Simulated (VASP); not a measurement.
# Pt (Fm-3m) in VASP: notebook

Pt is run at these levels: LDA; tasks: relaxation of cell and atoms, single point.

All numbers are computed with VASP 6.6.1; they aren't measurements. Logs are shortened: lines on timing, memory, paths and dates and some standing lists are left out, and cuts for length are marked.

## Step 1: The cell of the first run

It takes space group Fm-3m (No. 225, cubic). The conventional cell has a = 3.891 Å, b = 3.891 Å, c = 3.891 Å, α = 90.00°, β = 90.00°, γ = 90.00°. Within 3.6 Å of Pt (site symmetry m-3m) lie 12 Pt at 2.75 Å.

## Step 2: Relaxation of cell and atoms, LDA

The input, INCAR:

```
SYSTEM = Pt
PREC = Accurate ; ENCUT = 500
EDIFF = 1E-7 ; ISMEAR = 0
SIGMA = 0.1 ; LREAL = .FALSE.
LASPH = .TRUE. ; NELM = 120
ALGO = Normal ; ISIF = 3
LWAVE = .FALSE. ; LCHARG = .FALSE.
IBRION = 2 ; NSW = 100
EDIFFG = -0.002 ; GGA_COMPAT = .FALSE.
NELMIN = 4
```

The input, KPOINTS:

```
Automatic mesh
0
G
  18 18 18
  0 0 0
```

The input, POSCAR:

```
Pt
1.0
    0.0000000000      1.9457172378      1.9457172378
    1.9457172378      0.0000000000      1.9457172378
    1.9457172378      1.9457172378      0.0000000000
Pt
1
Direct
    0.0000000000      0.0000000000      0.0000000000
```

Potentials or basis: VASP PAW LDA potentials, release 64 (Pt).

Command:

```
cat potpaw_LDA.64/Pt/POTCAR > POTCAR
mpirun -np 1 vasp_std > vasp.out
```

OUTCAR:

```text
SYSTEM = Pt
   PREC = Accurate
   ENCUT = 500
   EDIFF = 1E-7
   ISMEAR = 0
   LREAL = .FALSE.
   LASPH = .TRUE.
   NELM = 120
   ISIF = 3
   IBRION = 2
   NSW = 100
   EDIFFG = -0.002
   NELMIN = 4

 ion  position               nearest neighbor table
   1  0.000  0.000  0.000-

  LATTYP: Found a face centered cubic cell.
 ALAT       =     3.8914344756

  Lattice vectors:

 A1 = (   0.0000000000,   1.9457172378,   1.9457172378)
 A2 = (   1.9457172378,   0.0000000000,   1.9457172378)
 A3 = (   1.9457172378,   1.9457172378,   0.0000000000)

Analysis of symmetry for initial positions (statically):
=====================================================================
 Subroutine PRICEL returns:
 Original cell was already a primitive cell.

 Routine SETGRP: Setting up the symmetry group for a
 face centered cubic supercell.

 Subroutine GETGRP returns: Found 48 space group operations
 (whereof 48 operations were pure point group operations)
 out of a pool of 48 trial point group operations.

The static configuration has the point symmetry O_h .

Analysis of symmetry for dynamics (positions and initial velocities):
=====================================================================
 Subroutine PRICEL returns:
 Original cell was already a primitive cell.

 Routine SETGRP: Setting up the symmetry group for a
 face centered cubic supercell.

 Subroutine GETGRP returns: Found 48 space group operations
 (whereof 48 operations were pure point group operations)
 out of a pool of 48 trial point group operations.

The dynamic configuration has the point symmetry O_h .

 Subroutine INISYM returns: Found 48 space group operations
 (whereof 48 operations are pure point group operations),
 and found     1 'primitive' translations

----------------------------------------------------------------------------------------

                                     Primitive cell

  volume of cell :      14.7323

  direct lattice vectors                    reciprocal lattice vectors
     0.000000000  1.945717238  1.945717238    -0.256974647  0.256974647  0.256974647
     1.945717238  0.000000000  1.945717238     0.256974647 -0.256974647  0.256974647
     1.945717238  1.945717238  0.000000000     0.256974647  0.256974647 -0.256974647

  length of vectors
     2.751659706  2.751659706  2.751659706     0.445093145  0.445093145  0.445093145

  position of ions in fractional coordinates (direct lattice)
     0.000000000  0.000000000  0.000000000

  ion indices of the primitive-cell ions
   primitive index   ion index
                 1           1

----------------------------------------------------------------------------------------

 KPOINTS: Automatic mesh

Automatic generation of k-mesh.
 Grid dimensions read from file:
 generate k-points for:   18   18   18

 Generating k-lattice:

  Cartesian coordinates                     Fractional coordinates (reciprocal lattice)
    -0.014276369  0.014276369  0.014276369     0.055555556  0.000000000  0.000000000
     0.014276369 -0.014276369  0.014276369     0.000000000  0.055555556  0.000000000
     0.014276369  0.014276369 -0.014276369     0.000000000  0.000000000  0.055555556

  Length of vectors
     0.024727397  0.024727397  0.024727397

  Shift w.r.t. Gamma in fractional coordinates (k-lattice)
     0.000000000  0.000000000  0.000000000

 Subroutine IBZKPT returns following result:
 ===========================================

 Found    195 irreducible k-points:

 Following reciprocal coordinates:
            Coordinates               Weight
  0.000000  0.000000  0.000000      1.000000
  0.055556  0.000000  0.000000      8.000000
  0.111111  0.000000  0.000000      8.000000
  0.166667  0.000000  0.000000      8.000000
  0.222222  0.000000  0.000000      8.000000
  0.277778  0.000000  0.000000      8.000000
[... 16 lines left out ...]
 -0.277778  0.055556  0.000000     24.000000
 -0.222222  0.055556  0.000000     24.000000
 [... further k-points ...]
   k-points           NKPTS =    195   k-points in BZ     NKDIM =    195   number of bands    NBANDS=      9
   number of dos      NEDOS =    301   number of ions     NIONS =      1
   total plane-waves  NPLWV =   8000
   dimension x,y,z NGX =    20 NGY =   20 NGZ =   20
   dimension x,y,z NGXF=    40 NGYF=   40 NGZF=   40
   ions per type =               1
   NGX,Y,Z   is equivalent  to a cutoff of  12.08, 12.08, 12.08 a.u.
   NGXF,Y,Z  is equivalent  to a cutoff of  24.17, 24.17, 24.17 a.u.
 SYSTEM =  Pt
   PREC   = accura    normal or accurate (medium, high low for compatibility)
   ISTART =      0    job   : 0-new  1-cont  2-samecut
   ICHARG =      2    charge: 1-file 2-atom 10-const
   ISPIN  =      1    spin polarized calculation?
   LNONCOLLINEAR =      F non collinear calculations
   LSORBIT =      F    spin-orbit coupling
   LASPH  =      T    aspherical Exc in radial PAW
   ENCUT  =  500.0 eV  36.75 Ry    6.06 a.u.   5.02  5.02  5.02*2*pi/ulx,y,z
   NELM   =    120;   NELMIN=  4; NELMDL= -5     # of ELM steps
   EDIFF  = 0.1E-06   stopping-criterion for ELM
   LREAL  =      F    real-space projection
   EDIFFG = -.2E-02   stopping-criterion for IOM
   NSW    =    100    number of steps for IOM
   IBRION =      2    ionic relax: 0-MD 1-quasi-New 2-CG
   NFREE  =      1    steps in history (QN), initial steepest desc. (CG)
   ISIF   =      3    stress and relaxation
   ISYM   =      2    0-nonsym 1-usesym 2-fastsym
   POTIM  = 0.5000    time-step for ionic-motion
   TEBEG  =    0.0;   TEEND  =   0.0 temperature during run
   PSTRESS=    0.0 pullay stress
   NELECT =      10.0000    total number of electrons
   NUPDOWN=      -1.0000    fix difference up-down
   EMIN   =  10.00;   EMAX   =-10.00  energy-range for DOS
   EFERMI =   0.00;   METHOD = LEGACY
   ISMEAR =     0;   SIGMA  =   0.10  broadening in eV -4-tet -1-fermi 0-gaus
   EFERMI_NEDOS =   21; number of points for ismear=-14 and -15
   IALGO  =     38    algorithm
   IMIX   =      4    mixing-type and parameters
     AMIX     =   0.40;   BMIX     =  1.00
     AMIX_MAG =   1.60;   BMIX_MAG =  1.00
  volume/ion in A,a.u.               =      14.73        99.42
  Fermi-wavevector in a.u.,A,eV,Ry     =   1.438749  2.718842 28.164051  2.069999
  Thomas-Fermi vector in A             =   2.557681
   LORBIT       =      0    0 simple, 1 ext, 2 COOP (PROOUT), +10 PAW based schemes
   GGA     = CA    functional components
   LHFCALC =     F    Hartree Fock is set to
   AEXX    =    0.0000 exact exchange contribution
   IVDW    =     0    specifies the selected vdW correction
   LEPSILON=     F    determine dielectric tensor
   LRPA    =     F    only Hartree local field effects (RPA)
 conjugate gradient relaxation of ions
 non-spin polarized calculation
 Gauss-broadening in eV      SIGMA  =   0.10
  energy-cutoff  :      500.00
  volume of cell :       14.73
 maximum number of plane-waves:       388
   NGX =  9   NGY =  9   NGZ =  9

--------------------------------------- Ionic step        1  -------------------------------------------

 number of electron      10.0000000 magnetization

 Free energy of the ion-electron system (eV)
  ---------------------------------------------------
  ext. energy  EPLUGINS =         0.00000000
  ---------------------------------------------------
  free energy    TOTEN  =        -7.50680096 eV

  energy without entropy =       -7.49652295  energy(sigma->0) =       -7.50166196

------------------------ aborting loop because EDIFF is reached ----------------------------------------

  FORCE on cell =-STRESS in cart. coord.  units (eV):
  Direction    XX          YY          ZZ          XY          YZ          ZX
  --------------------------------------------------------------------------------------
  -------------------------------------------------------------------------------------
  Total        0.1221276      0.1221276      0.1221276      0.0000000      0.0000000      0.0000000
  in kB       13.2817448     13.2817448     13.2817448      0.0000000      0.0000000      0.0000000
  external PRESSURE =      13.2817448 kB  Pullay stress =       0.0000000 kB
[... 55 lines left out ...]
  energy  without entropy=       -7.4940053559  energy(sigma->0) =       -7.49929597

--------------------------------------- Ionic step        3  -------------------------------------------

 number of electron      10.0000000 magnetization

 Free energy of the ion-electron system (eV)
  ---------------------------------------------------
  ext. energy  EPLUGINS =         0.00000000
  ---------------------------------------------------
  free energy    TOTEN  =        -7.50706222 eV

  energy without entropy =       -7.49670981  energy(sigma->0) =       -7.50188602

 E-fermi :  11.5180     XC(G=0): -13.7987

 val. band max:       11.5132187687   @ k =  -0.3333   0.3889   0.1111
 cond. band min:      11.5307986769   @ k =   0.3889   0.2222   0.0000
 fundamental gap:      0.0175799082
 Fermi energy:        11.5180047203

 k-point     1 :       0.0000    0.0000    0.0000
  band No.  band energies     occupation
      1       1.0534      2.00000
      2       7.5754      2.00000
      3       7.5754      2.00000
      4       7.5754      2.00000
      5       9.8370      2.00000
      6       9.8370      2.00000
      7      26.0806      0.00000
      8      31.1103      0.00000
      9      31.1103      0.00000
[... 265 lines left out ...]
 k-point    24 :      -0.2222    0.0556    0.0000
  band No.  band energies     occupation
      1       3.1298      2.00000
      2       7.0713      2.00000
      3       7.9863      2.00000
      4       8.0551      2.00000
      5       9.6234      2.00000
      6      10.3323      2.00000
      7      25.2925      0.00000
      8      28.1036      0.00000
      9      32.7356      0.00000

 [... further k-points ...]

------------------------ aborting loop because EDIFF is reached ----------------------------------------

  FORCE on cell =-STRESS in cart. coord.  units (eV):
  Direction    XX          YY          ZZ          XY          YZ          ZX
  --------------------------------------------------------------------------------------
  -------------------------------------------------------------------------------------
  Total       -0.0006026     -0.0006026     -0.0006026     -0.0000000     -0.0000000      0.0000000
  in kB       -0.0652561     -0.0652561     -0.0652561     -0.0000000     -0.0000000      0.0000000
  external PRESSURE =      -0.0652561 kB  Pullay stress =       0.0000000 kB
[... 16 lines left out ...]
  FREE ENERGIE OF THE ION-ELECTRON SYSTEM (eV)
  ---------------------------------------------------
  free  energy   TOTEN  =        -7.5070622198 eV

  energy  without entropy=       -7.4967098103  energy(sigma->0) =       -7.50188602

 reached required accuracy - stopping structural energy minimisation
```

Run time: 37 s. Hardware: 1 thread of Intel Xeon 8481C, shared host; peak memory 0.15 GiB.

What came out:

```
Free energy                           : -7.5071 eV
Relaxed volume                        : 14.80 Å³/atom
Relaxed cell                          : a = 2.756 Å, b = 2.756 Å, c = 2.756 Å, α = 60.00°, β = 60.00°, γ = 60.00°
Space group after relaxing (to 0.1 Å) : Fm-3m (No. 225)
Energy gained by relaxing             : 0.3 meV/atom
Ionic steps                           : 3
Pressure after relaxing               : 0.0 GPa
Band gap on the k mesh                : zero (bands 5 and 6 overlap by 2.30 eV)
```

Step by step:
| step | energy change (eV) | largest force (eV/Å) | pressure (GPa) | volume (Å³) |
| --- | --- | --- | --- | --- |
| 1 | 0.0000 | 0.0000 | 1.33 | 14.73 |
| 2 | 0.0022 | 0.0000 | -3.94 | 14.99 |
| 3 | -0.0003 | 0.0000 | -0.01 | 14.80 |

Final structure:
```yaml
crystal:
  lattice:
    - [0.00000, 1.94852, 1.94852]
    - [1.94852, 0.00000, 1.94852]
    - [1.94852, 1.94852, 0.00000]
  atoms:
    - { symbol: Pt, position: [0.00000, 0.00000, 0.00000] }
```

Levels at points of the mesh, in eV from the Fermi level:
```csv
k point,band 3,band 4,band 5,band 6,band 7,band 8
"(0.00, 0.00, 0.00)",-3.94,-3.94,-1.68,-1.68,14.56,19.59
"(0.50, 0.00, 0.00)",-4.00,-0.56,0.04,0.04,5.97,14.14
"(0.50, 0.50, 0.00)",0.03,0.51,0.51,1.72,9.07,11.39
```

Caveat: spin-orbit coupling is left out, which moves the levels of the heavy elements.

## Step 3: Single point, LDA

The input, INCAR:

```
PREC = Accurate
ENCUT = 500
EDIFF = 1E-6
ISMEAR = 0
SIGMA = 0.1
LREAL = F
LASPH = T
NELM = 120
ALGO = Normal
ISIF = 2
LWAVE = F
LCHARG = F
GGA = CA
NBANDS = 11
GGA_COMPAT = F
```

The input, KPOINTS:

```
regular mesh
0
Gamma
  8 8 8
```

POSCAR is that of step 2.

Potentials or basis: VASP PAW LDA potentials, release 64 (Pt).

Command:

```
cat potpaw_LDA.64/Pt/POTCAR > POTCAR
mpirun -np 1 vasp_std > vasp.out
```

Wall time 4 s (1 thread of Intel Xeon 8481C, shared host); peak memory 0.12 GiB.

Results (log left out):

| Item | Value |
| --- | --- |
| Free energy | -7.4978 eV |
| Pressure | 0.7 GPa |
| Band gap on the k mesh | zero (bands 5 and 6 overlap by 2.31 eV) |

Levels at points of the mesh, in eV from the Fermi level:
```csv
k point,band 2,band 3,band 4,band 5,band 6,band 7,band 8,band 9
"(0.00, 0.00, 0.00)",-3.93,-3.93,-3.93,-1.66,-1.66,14.62,19.67,19.67
"(0.50, 0.00, 0.00)",-3.99,-3.99,-0.51,0.08,0.08,6.05,14.20,19.11
"(0.50, 0.50, 0.00)",-6.86,0.06,0.54,0.54,1.78,9.17,11.47,11.47
```

Caveat: spin-orbit coupling is left out, which moves the levels of the heavy elements.

The gap in the log of VASP goes by the Fermi energy; the results here count the filled bands.